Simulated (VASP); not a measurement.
Crystal: RbBr.

```
CELL_PARAMETERS angstrom
0.00000 3.42700 3.42700
3.42700 0.00000 3.42700
3.42700 3.42700 0.00000
ATOMIC_POSITIONS crystal
Rb 0.00000 0.00000 0.00000
Br 0.50000 0.50000 0.50000
```

```yaml
Program: VASP 6.6.1
Task: relaxation of cell and atoms
Functional: PBE
Potentials_or_basis: VASP PAW PBE potentials, release 64 (Rb_sv, Br)
Cutoff: 600 eV
k_mesh: 5 × 5 × 5
Occupations: fermi-dirac, width 0.05 eV
Spin: no spin polarisation
```

At the start: pressure 1.0 GPa; volume 40.25 Å³/atom.

How do energy, volume and symmetry change on relaxing?

Over 3 steps the energy falls by 9.1 meV/atom and the volume is 43.41 Å³/atom (+7.9 %); space group Fm-3m (No. 225, to 0.1 Å) before and after.

Step by step:
```tsv
step	energy change (eV)	largest force (eV/Å)	pressure (GPa)	volume (Å³)
1	0.0000	0.0000	1.03	80.50
2	-0.0140	0.0000	0.46	83.54
3	-0.0181	0.0000	-0.04	86.83
```

Final structure:
```xyz
2
Lattice="0.0000 3.5146 3.5146 3.5146 0.0000 3.5146 3.5146 3.5146 0.0000" Properties=species:S:1:pos:R:3 pbc="T T T"
Rb    0.0000    0.0000    0.0000
Br    3.5146    3.5146    3.5146
```

Run time: the PBE cell relaxation behind this (2 atoms in its input) took 41 s of wall time on one MPI rank of Intel Xeon Platinum 8488C (Sapphire Rapids). Launch command: `mpirun -np 1 vasp_std > vasp.out`. The host was shared, so the time is rough.
